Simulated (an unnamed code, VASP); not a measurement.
## La2O3 in VASP and in the unnamed code

INCAR

```
PREC = Accurate
ENCUT = 520
EDIFF = 1E-6
ISMEAR = 0
SIGMA = 0.01
LREAL = False
LASPH = True
NELM = 80
ALGO = Normal
ISIF = 2
LWAVE = False
LCHARG = False
GGA = PE
NBANDS = 28
```

The input KPOINTS:

```
regular mesh
0
Gamma
  6 6 4
```

Contents of POSCAR:

```
La2O3
1.0
    3.8598811239      0.0000000000      0.0000000000
   -1.9299405620      3.3427551089      0.0000000000
    0.0000000000      0.0000000000      6.0624971252
La O
2 3
Direct
    0.3333333333      0.6666666667      0.2473923120
    0.6666666667      0.3333333333      0.7526076880
    0.0000000000      0.0000000000      0.0000000000
    0.3333333333      0.6666666667      0.6452844952
    0.6666666667      0.3333333333      0.3547155048
```

Input for the unnamed code:

```yaml
crystal:
  lattice:
    - [3.8598811239, 0.0, 0.0]
    - [-1.929940562, 3.3427551089, 0.0]
    - [0.0, 0.0, 6.0624971252]
  atoms:
    - { symbol: La, position: [0.3333333333, 0.6666666667, 0.247392312] }
    - { symbol: La, position: [0.6666666667, 0.3333333333, 0.752607688] }
    - { symbol: O, position: [0.0, 0.0, 0.0] }
    - { symbol: O, position: [0.3333333333, 0.6666666667, 0.6452844952] }
    - { symbol: O, position: [0.6666666667, 0.3333333333, 0.3547155048] }
kpoints:
  mp_grid: { grid: [6, 6, 4] }
hamiltonian:
  xc: pbe
scf:
  occupations: { method: fixed }
  n_extra_bands: 5
output:
  forces: true
  stress: true
  eigenvalues: true
```

Alike in both runs: task single point; functional PBE; k mesh 6 × 6 × 4; no spin polarisation.

```csv
,VASP,unnamed code
version,VASP 6.6.1,unnamed code
potentials or method,"VASP PAW PBE potentials, release 64 (La, O)","plane waves, PAW"
plane-wave cutoff (eV),520,420
occupations,"gaussian, width 0.01 eV",fixed
valence electrons in the cell,40,40
```

|  | VASP | unnamed code | unnamed code less VASP |
| --- | --- | --- | --- |
| gap on the k mesh at the Fermi level (eV) | 3.88 | 3.88 | -0.009 |
| pressure (GPa) | 8.8 | 9.1 | +0.33 |
| traceless stress, the component that is largest in VASP (GPa) | -1.47 | -1.52 | -0.052 |
| rms of the force components (eV/Å) | 0.177 | 0.182 | +0.0053 |

Atom by atom the forces differ by 0.005 eV/Å (rms over components).

Neither program's run includes spin-orbit coupling.

Run times:

- unnamed code: 1.4 s of wall time on 2 threads of an Arm Neoverse V2, started by `dft run input.yaml --threads 2 --pin off --max-ram 3686MiB --backend cpu --events-out ev --progress --plain --runs-dir out`.

Each time is that of a single run on a host shared with other jobs, which can slow it. A time includes anything else that the run computed. The unnamed code was a development build. These times show the scale of the cost.
